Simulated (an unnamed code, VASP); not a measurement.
One calculation of NbIn4P3, two programs

```
Nb In P
1.0
     5.37691    0.00000    0.00000
    -2.68845    4.65654    0.00000
     0.00000    0.00000    7.50881
Nb In P
1 4 3
Direct
  0.00000 0.00000 0.00000
  0.33333 0.66667 0.50000
  0.66667 0.33333 0.50000
  0.00000 0.00000 0.72555
  0.00000 0.00000 0.27445
  0.33333 0.66667 0.00000
  0.66667 0.33333 0.00000
  0.00000 0.00000 0.50000
```

Alike in both runs: task single point; functional PBE; k mesh 6 × 6 × 2; occupations gaussian, width 0.1 eV; no spin polarisation.

```csv
,VASP,unnamed code
version,VASP 6.6.1,unnamed code
potentials or method,"VASP PAW PBE potentials, release 64 (Nb_sv, In_d, P)","scalar-relativistic, plane waves, PAW"
plane-wave cutoff (eV),520,420
valence electrons in the cell,80,80
```

The unnamed code gave:

```
gap on the k mesh at the Fermi level (eV) : none
rms of the force components (eV/Å)        : 5.069
```

Question: What did VASP give for the same quantities?

Answer: gap on the k mesh at the Fermi level (eV): none; rms of the force components (eV/Å): 5.286.

Atom by atom the forces differ by 0.217 eV/Å (rms over components). A gap of «none» marks a metal or a gap that the smearing closes.

The k mesh is coarse, so the values compare programs but aren't converged.

Cost of the runs:

|  | VASP | unnamed code |
| --- | --- | --- |
| wall time | not given | 2.4 s |
| run on | 1 core | 1 thread |
| processor | Intel Xeon 6975P-C (Granite Rapids) | AMD EPYC 9R45 (Zen 5) |
| launch command | `mpirun -np 1 vasp_std > vasp.out` | `dft run input.yaml --threads 1 --pin off --max-ram 2560MiB --backend cpu --events-out ev --progress --plain --runs-dir out` |

Each time is that of a single run on a shared host, so it is rough. A run may also have computed things that aren't shown. The unnamed code was a development build. These times show the scale of the cost.
